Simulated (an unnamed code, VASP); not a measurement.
One calculation of C, two programs

```
C
1.0
     2.45617    0.00000    0.00000
    -1.22809    2.18028    0.00000
     0.00000    0.00000    8.52380
C
2
Direct
  0.33333 0.66667 0.00000
  0.66667 0.33333 0.00000
```

Change from the starting cell: strain +0.0250 x Voigt [0, 1, 0, 0, 0, 0], atoms carried along.

Alike in both runs: task single point; functional LDA; k mesh 24 × 24 × 6; occupations gaussian, width 0.15 eV; no spin polarisation.

|  | VASP | unnamed code |
| --- | --- | --- |
| version | VASP 6.6.1 | unnamed code |
| potentials or method | VASP PAW LDA potentials, release 64 (C) | scalar-relativistic, plane waves, PAW |
| plane-wave cutoff (eV) | 600 | 420 |
| valence electrons in the cell | 8 | 8 |

The unnamed code gave:

- gap on the k mesh at the Fermi level (eV): 0.31
- least direct gap on the mesh (eV): 0.31
- rms of the force components (eV/Å): 0.105

Question: What did VASP give for the same quantities?

Answer: gap on the k mesh at the Fermi level (eV): 0.31; least direct gap on the mesh (eV): 0.31; rms of the force components (eV/Å): 0.108.

LDA's correlation is that of Perdew and Zunger in VASP and of Perdew and Wang (1992) in the unnamed code. Atom by atom the forces differ by 0.003 eV/Å (rms over components). The unnamed code's warnings: xc potential rough in thin density.

Time and hardware:

|  | VASP | unnamed code |
| --- | --- | --- |
| wall time | not given | 35 s |
| run on | 1 core | 1 thread |
| processor | virtual AMD Turin | Intel Xeon at 2.5 GHz (Skylake/Cascade Lake) |
| launch command | `mpirun -np 1 vasp_std > vasp.out` | `dft run input.yaml --threads 1 --pin off --max-ram 2560MiB --backend cpu --events-out ev --progress --plain --runs-dir out` |

Each time is that of a single run on a shared host, so it is rough. A run may also have computed things that aren't shown. The unnamed code was a development build. These times show the scale of the cost.
